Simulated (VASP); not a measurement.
# MnO2 (P4_2/mnm) in VASP: a series of runs

The runs below take MnO2 through single point, with LDA+U.

All numbers are computed with VASP 6.6.1; they aren't measurements. Logs are shortened: lines on timing, memory, paths and dates and some standing lists are left out, and cuts for length are marked.

### Step 1. The cell of the first run

Symmetry: P4_2/mnm, No. 136, tetragonal system. Conventional cell: a = 4.396 Å, b = 4.396 Å, c = 2.871 Å, α = 90.00°, β = 90.00°, γ = 90.00°. Mn (site symmetry mmm) has 6 O at 1.88 to 1.89 Å within 2.5 Å. O (site symmetry m2m) has 3 Mn at 1.88 to 1.89 Å and 1 O at 2.46 Å within 2.5 Å.

### Step 2. Single point, LDA+U, collinear spin, ferromagnetic start

Contents of INCAR:

```
ALGO = Normal ; EDIFF = 1E-6
ENCUT = 600 ; GGA_COMPAT = F
ISIF = 2 ; ISMEAR = 0
ISPIN = 2 ; LASPH = T
LCHARG = F ; LDAU = T
LDAUJ = 0 0 ; LDAUL = 2 -1
LDAUPRINT = 1 ; LDAUTYPE = 2
LDAUU = 4 0 ; LMAXMIX = 4
LORBIT = 11 ; LREAL = F
LWAVE = F ; MAGMOM = 0.75 0.75 0 0 0 0
NBANDS = 38 ; NELM = 200
NUPDOWN = 1.5 ; PREC = Accurate
SIGMA = 0.05
```

Contents of KPOINTS:

```
k-points
0
Gamma
  5 5 8
```

Contents of POSCAR:

```
MnO2
1.0
    4.3959987700      0.0000000000      0.0000000000
    0.0000000000      4.3959987700      0.0000000000
    0.0000000000      0.0000000000      2.8709991900
Mn O
2 4
Direct
    0.0000000000      0.0000000000      0.0000000000
    0.5000000000      0.5000000000      0.5000000000
    0.3020000000      0.3020000000      0.0000000000
    0.1980000000      0.8020000000      0.5000000000
    0.6980000000      0.6980000000      0.0000000000
    0.8020000000      0.1980000000      0.5000000000
```

Potentials or basis: VASP PAW LDA potentials, release 64 (Mn_pv, O).

Started as:

```
cat potpaw_LDA.64/Mn_pv/POTCAR potpaw_LDA.64/O/POTCAR > POTCAR
mpirun -np 1 vasp_std > vasp.out
```

OUTCAR:

```text
EDIFF = 1E-6
   ENCUT = 600
   ISIF = 2
   ISMEAR = 0
   ISPIN = 2
   LASPH = T
   LORBIT = 11
   LREAL = F
   NELM = 200
   NUPDOWN = 1.5
   PREC = Accurate

 ion  position               nearest neighbor table
   1  0.000  0.000  0.000-   3 1.88   5 1.88   4 1.89   6 1.89   4 1.89   6 1.89
   2  0.500  0.500  0.500-   4 1.88   6 1.88   5 1.89   3 1.89   3 1.89   5 1.89
   3  0.302  0.302  0.000-   1 1.88   2 1.89   2 1.89
   4  0.198  0.802  0.500-   2 1.88   1 1.89   1 1.89
   5  0.698  0.698  0.000-   1 1.88   2 1.89   2 1.89
   6  0.802  0.198  0.500-   2 1.88   1 1.89   1 1.89

  LATTYP: Found a simple tetragonal cell.
 ALAT       =     4.3959987700
 C/A-ratio  =     0.6530937200

  Lattice vectors:

 A1 = (   4.3959987700,   0.0000000000,   0.0000000000)
 A2 = (   0.0000000000,   4.3959987700,   0.0000000000)
 A3 = (   0.0000000000,   0.0000000000,   2.8709991900)

Analysis of symmetry for initial positions (statically):
=====================================================================
 Subroutine PRICEL returns:
 Original cell was already a primitive cell.

 Routine SETGRP: Setting up the symmetry group for a
 simple tetragonal supercell.

 Subroutine GETGRP returns: Found 16 space group operations
 (whereof  8 operations were pure point group operations)
 out of a pool of 16 trial point group operations.

The static configuration has the point symmetry D_2h.
 The point group associated with its full space group is D_4h.

Analysis of symmetry for dynamics (positions and initial velocities):
=====================================================================
 Subroutine PRICEL returns:
 Original cell was already a primitive cell.

 Routine SETGRP: Setting up the symmetry group for a
 simple tetragonal supercell.

 Subroutine GETGRP returns: Found 16 space group operations
 (whereof  8 operations were pure point group operations)
 out of a pool of 16 trial point group operations.

The dynamic configuration has the point symmetry D_2h.
 The point group associated with its full space group is D_4h.

Analysis of structural, dynamic, and magnetic symmetry:
=====================================================================
 Subroutine PRICEL returns:
 Original cell was already a primitive cell.

 Routine SETGRP: Setting up the symmetry group for a
 simple tetragonal supercell.

 Subroutine GETGRP returns: Found 16 space group operations
 (whereof  8 operations were pure point group operations)
 out of a pool of 16 trial point group operations.

The overall configuration has the point symmetry D_2h.
 The point group associated with its full space group is D_4h.

 Subroutine INISYM returns: Found 16 space group operations
 (whereof  8 operations are pure point group operations),
 and found     1 'primitive' translations

----------------------------------------------------------------------------------------

                                     Primitive cell

  volume of cell :      55.4815

  direct lattice vectors                    reciprocal lattice vectors
     4.395998770  0.000000000  0.000000000     0.227479590  0.000000000  0.000000000
     0.000000000  4.395998770  0.000000000     0.000000000  0.227479590  0.000000000
     0.000000000  0.000000000  2.870999190     0.000000000  0.000000000  0.348310791

  length of vectors
     4.395998770  4.395998770  2.870999190     0.227479590  0.227479590  0.348310791

  position of ions in fractional coordinates (direct lattice)
     0.000000000  0.000000000  0.000000000
     0.500000000  0.500000000  0.500000000
     0.302000000  0.302000000  0.000000000
     0.198000000  0.802000000  0.500000000
     0.698000000  0.698000000  0.000000000
     0.802000000  0.198000000  0.500000000

  ion indices of the primitive-cell ions
   primitive index   ion index
                 1           1
                 2           2
                 3           3
                 4           4
                 5           5
                 6           6

----------------------------------------------------------------------------------------

 KPOINTS: k-points
[... 97 lines left out ...]
   GGA     = CA    functional components
   LHFCALC =     F    Hartree Fock is set to
   AEXX    =    0.0000 exact exchange contribution
   IVDW    =     0    specifies the selected vdW correction
   LEPSILON=     F    determine dielectric tensor
   LRPA    =     F    only Hartree local field effects (RPA)
 spin polarized calculation
 Gauss-broadening in eV      SIGMA  =   0.05
  energy-cutoff  :      600.00
  volume of cell :       55.48
 maximum number of plane-waves:      1883
 NGX is ok and might be reduce to    36

atom =   1  type =  1  l = 2

 onsite density matrix

spin component  1

  0.5496  0.0000  0.2158  0.0000  0.0000
  0.0000  0.6662  0.0000  0.2454  0.0000
  0.2158  0.0000  0.8328  0.0000  0.0000
  0.0000  0.2454  0.0000  0.6662  0.0000
  0.0000  0.0000  0.0000  0.0000  0.2491

spin component  2

  0.3389  0.0000 -0.0781  0.0000  0.0000
  0.0000  0.2524  0.0000 -0.1048  0.0000
 -0.0781  0.0000  0.1994  0.0000  0.0000
  0.0000 -0.1048  0.0000  0.2524  0.0000
  0.0000  0.0000  0.0000  0.0000  0.9565

 occupancies and eigenvectors

  o =  0.1476  v =  0.0000  0.0000  0.0000  0.0000  0.0000  0.0000 -0.7071  0.0000 -0.7071 -0.0000      0.0000  0.0000  0.0000  0.0000  0.0000  0.0000  0.0000  0.0000  0.0000  0.0000
  o =  0.1644  v =  0.0000  0.0000  0.0000  0.0000  0.0000 -0.4086  0.0000 -0.9127  0.0000  0.0000      0.0000  0.0000  0.0000  0.0000  0.0000  0.0000  0.0000  0.0000  0.0000  0.0000
  o =  0.2491  v =  0.0000 -0.0000 -0.0000  0.0000  1.0000  0.0000  0.0000  0.0000  0.0000  0.0000      0.0000  0.0000  0.0000  0.0000  0.0000  0.0000  0.0000  0.0000  0.0000  0.0000
  o =  0.3572  v =  0.0000  0.0000  0.0000  0.0000  0.0000  0.0000  0.7071  0.0000 -0.7071  0.0000      0.0000  0.0000  0.0000  0.0000  0.0000  0.0000  0.0000  0.0000  0.0000  0.0000
  o =  0.3738  v =  0.0000  0.0000  0.0000  0.0000  0.0000 -0.9127  0.0000  0.4086  0.0000 -0.0000      0.0000  0.0000  0.0000  0.0000  0.0000  0.0000  0.0000  0.0000  0.0000  0.0000
  o =  0.4208  v =  0.0000  0.7071  0.0000 -0.7071  0.0000  0.0000  0.0000  0.0000  0.0000  0.0000      0.0000  0.0000  0.0000  0.0000  0.0000  0.0000  0.0000  0.0000  0.0000  0.0000
  o =  0.4331  v = -0.8800 -0.0000  0.4750  0.0000  0.0000  0.0000  0.0000  0.0000  0.0000  0.0000      0.0000  0.0000  0.0000  0.0000  0.0000  0.0000  0.0000  0.0000  0.0000  0.0000
  o =  0.9117  v =  0.0000 -0.7071  0.0000 -0.7071 -0.0000  0.0000  0.0000  0.0000  0.0000  0.0000      0.0000  0.0000  0.0000  0.0000  0.0000  0.0000  0.0000  0.0000  0.0000  0.0000
  o =  0.9493  v = -0.4750  0.0000 -0.8800  0.0000 -0.0000  0.0000  0.0000  0.0000  0.0000  0.0000      0.0000  0.0000  0.0000  0.0000  0.0000  0.0000  0.0000  0.0000  0.0000  0.0000
  o =  0.9565  v =  0.0000  0.0000  0.0000  0.0000  0.0000  0.0000 -0.0000  0.0000  0.0000  1.0000      0.0000  0.0000  0.0000  0.0000  0.0000  0.0000  0.0000  0.0000  0.0000  0.0000

atom =   2  type =  1  l = 2

 onsite density matrix

spin component  1

  0.5496  0.0000 -0.2158  0.0000  0.0000
  0.0000  0.6662  0.0000 -0.2454  0.0000
 -0.2158  0.0000  0.8328  0.0000  0.0000
  0.0000 -0.2454  0.0000  0.6662  0.0000
  0.0000  0.0000  0.0000  0.0000  0.2491

spin component  2

  0.3389  0.0000  0.0781  0.0000  0.0000
  0.0000  0.2524  0.0000  0.1048  0.0000
  0.0781  0.0000  0.1994  0.0000  0.0000
  0.0000  0.1048  0.0000  0.2524  0.0000
  0.0000  0.0000  0.0000  0.0000  0.9565

 occupancies and eigenvectors

  o =  0.1476  v =  0.0000  0.0000  0.0000  0.0000  0.0000  0.0000  0.7071 -0.0000 -0.7071  0.0000      0.0000  0.0000  0.0000  0.0000  0.0000  0.0000  0.0000  0.0000  0.0000  0.0000
  o =  0.1644  v =  0.0000  0.0000  0.0000  0.0000  0.0000 -0.4086  0.0000  0.9127  0.0000  0.0000      0.0000  0.0000  0.0000  0.0000  0.0000  0.0000  0.0000  0.0000  0.0000  0.0000
  o =  0.2491  v =  0.0000  0.0000 -0.0000  0.0000 -1.0000  0.0000  0.0000  0.0000  0.0000  0.0000      0.0000  0.0000  0.0000  0.0000  0.0000  0.0000  0.0000  0.0000  0.0000  0.0000
  o =  0.3572  v =  0.0000  0.0000  0.0000  0.0000  0.0000  0.0000  0.7071 -0.0000  0.7071  0.0000      0.0000  0.0000  0.0000  0.0000  0.0000  0.0000  0.0000  0.0000  0.0000  0.0000
  o =  0.3738  v =  0.0000  0.0000  0.0000  0.0000  0.0000 -0.9127  0.0000 -0.4086  0.0000 -0.0000      0.0000  0.0000  0.0000  0.0000  0.0000  0.0000  0.0000  0.0000  0.0000  0.0000
  o =  0.4208  v =  0.0000  0.7071  0.0000  0.7071 -0.0000  0.0000  0.0000  0.0000  0.0000  0.0000      0.0000  0.0000  0.0000  0.0000  0.0000  0.0000  0.0000  0.0000  0.0000  0.0000
  o =  0.4331  v = -0.8800  0.0000 -0.4750  0.0000  0.0000  0.0000  0.0000  0.0000  0.0000  0.0000      0.0000  0.0000  0.0000  0.0000  0.0000  0.0000  0.0000  0.0000  0.0000  0.0000
  o =  0.9117  v =  0.0000  0.7071  0.0000 -0.7071 -0.0000  0.0000  0.0000  0.0000  0.0000  0.0000      0.0000  0.0000  0.0000  0.0000  0.0000  0.0000  0.0000  0.0000  0.0000  0.0000
  o =  0.9493  v = -0.4750  0.0000  0.8800  0.0000 -0.0000  0.0000  0.0000  0.0000  0.0000  0.0000      0.0000  0.0000  0.0000  0.0000  0.0000  0.0000  0.0000  0.0000  0.0000  0.0000
  o =  0.9565  v =  0.0000  0.0000  0.0000  0.0000  0.0000  0.0000 -0.0000 -0.0000  0.0000  1.0000      0.0000  0.0000  0.0000  0.0000  0.0000  0.0000  0.0000  0.0000  0.0000  0.0000

 number of electron      49.9999989 magnetization       1.5000014

 Free energy of the ion-electron system (eV)
  ---------------------------------------------------
  ext. energy  EPLUGINS =         0.00000000
  ---------------------------------------------------
  free energy    TOTEN  =       -44.80391056 eV

  energy without entropy =      -44.80182350  energy(sigma->0) =      -44.80286703

 E-fermi :   5.9008     XC(G=0): -12.6388

 val. band max:        5.8099252578   @ k =   0.0000   0.0000   0.1250
 cond. band min:       4.4643383918   @ k =   0.2000   0.2000   0.3750
 fundamental gap:     -1.3455868660
 Fermi energy:         4.4469877262

 spin component 1

 k-point     1 :       0.0000    0.0000    0.0000
  band No.  band energies     occupation
      1     -44.7785      1.00000
      2     -44.7700      1.00000
      3     -43.9591      1.00000
      4     -43.9591      1.00000
      5     -43.8648      1.00000
      6     -43.8648      1.00000
[... 1913 lines left out ...]
     36      18.8426      0.00000
     37      20.0417      0.00000

 [... further k-points ...]

 [bands above 37 left out]

------------------------ aborting loop because EDIFF is reached ----------------------------------------

  FORCE on cell =-STRESS in cart. coord.  units (eV):
  Direction    XX          YY          ZZ          XY          YZ          ZX
  --------------------------------------------------------------------------------------
  -------------------------------------------------------------------------------------
  Total       -3.2922545     -3.2922545     -4.8610781     -0.0000000      0.0000000      0.0000000
  in kB      -95.0726906    -95.0726906   -140.3766860     -0.0000000      0.0000000      0.0000000
  external PRESSURE =    -110.1740224 kB  Pullay stress =       0.0000000 kB

 VOLUME and BASIS-vectors are now :
 -----------------------------------------------------------------------------
  energy-cutoff  :      600.00
  volume of cell :       55.48
      direct lattice vectors                 reciprocal lattice vectors
     4.395998770  0.000000000  0.000000000     0.227479590  0.000000000  0.000000000
     0.000000000  4.395998770  0.000000000     0.000000000  0.227479590  0.000000000
     0.000000000  0.000000000  2.870999190     0.000000000  0.000000000  0.348310791

 POSITION                                       TOTAL-FORCE (eV/Angst)
 -----------------------------------------------------------------------------------
      0.00000      0.00000      0.00000         0.000000     -0.000000      0.000000
      2.19800      2.19800      1.43550         0.000000     -0.000000      0.000000
      1.32759      1.32759      0.00000         0.215756      0.215756     -0.000000
      0.87041      3.52559      1.43550        -0.215756      0.215756      0.000000
      3.06841      3.06841      0.00000        -0.215756     -0.215756      0.000000
      3.52559      0.87041      1.43550         0.215756     -0.215756      0.000000
 -----------------------------------------------------------------------------------
    total drift:                                0.000000      0.000000      0.000000

  FREE ENERGIE OF THE ION-ELECTRON SYSTEM (eV)
  ---------------------------------------------------
  free  energy   TOTEN  =       -44.8039105590 eV

  energy  without entropy=      -44.8018235013  energy(sigma->0) =      -44.80286703

 total charge

# of ion       s       p       d       tot
------------------------------------------
    1        0.359   6.476   4.928  11.763
    2        0.359   6.476   4.928  11.763
    3        1.553   3.438   0.000   4.991
    4        1.553   3.438   0.000   4.991
    5        1.553   3.438   0.000   4.991
    6        1.553   3.438   0.000   4.991
--------------------------------------------------
tot          6.931  26.702   9.856  43.489

 magnetization (x)

# of ion       s       p       d       tot
------------------------------------------
    1        0.012   0.018   0.963   0.994
    2        0.012   0.018   0.963   0.994
    3       -0.003  -0.109   0.000  -0.112
    4       -0.003  -0.109   0.000  -0.112
    5       -0.003  -0.109   0.000  -0.112
    6       -0.003  -0.109   0.000  -0.112
--------------------------------------------------
tot          0.013  -0.400   1.926   1.539
```

Run time: 4.7 min. Hardware: 1 thread of Oxide Virtual Turin-like, shared host; peak memory 0.2 GiB.

What came out:

| Property | Result |
| --- | --- |
| Free energy | -44.8039 eV |
| Pressure | -11.0 GPa |
| Largest force | 0.305 eV/Å |
| Net moment | 1.50 μB per cell |
| Site moments | Mn +0.99; O -0.11 μB |
| Valence electrons inside the program's atomic spheres | Mn 11.76; O 4.99 |

Forces in eV/Å, atoms in the order of the input:
```
Mn   0.000  0.000  0.000
Mn   0.000  0.000  0.000
O    0.216  0.216  0.000
O   -0.216  0.216  0.000
O   -0.216 -0.216  0.000
O    0.216 -0.216  0.000
```

Eigenvalues of the final occupation matrices:
| site | spin | trace | eigenvalues |
| --- | --- | --- | --- |
| site 1 d | 1 | 2.96 | 0.25 0.42 0.43 0.91 0.95 |
| site 1 d | 2 | 2.00 | 0.15 0.16 0.36 0.37 0.96 |
| site 2 d | 1 | 2.96 | 0.25 0.42 0.43 0.91 0.95 |
| site 2 d | 2 | 2.00 | 0.15 0.16 0.36 0.37 0.96 |

Caveat: the cell stands under tension; the total moment is fixed, so each spin has its own Fermi level and the state may be an excited one; the run started ferromagnetic, and an antiferromagnetic order may lie lower in energy. The state reached can hang on the start; a lower one may exist.

(Part 1 of 2 ends here.)
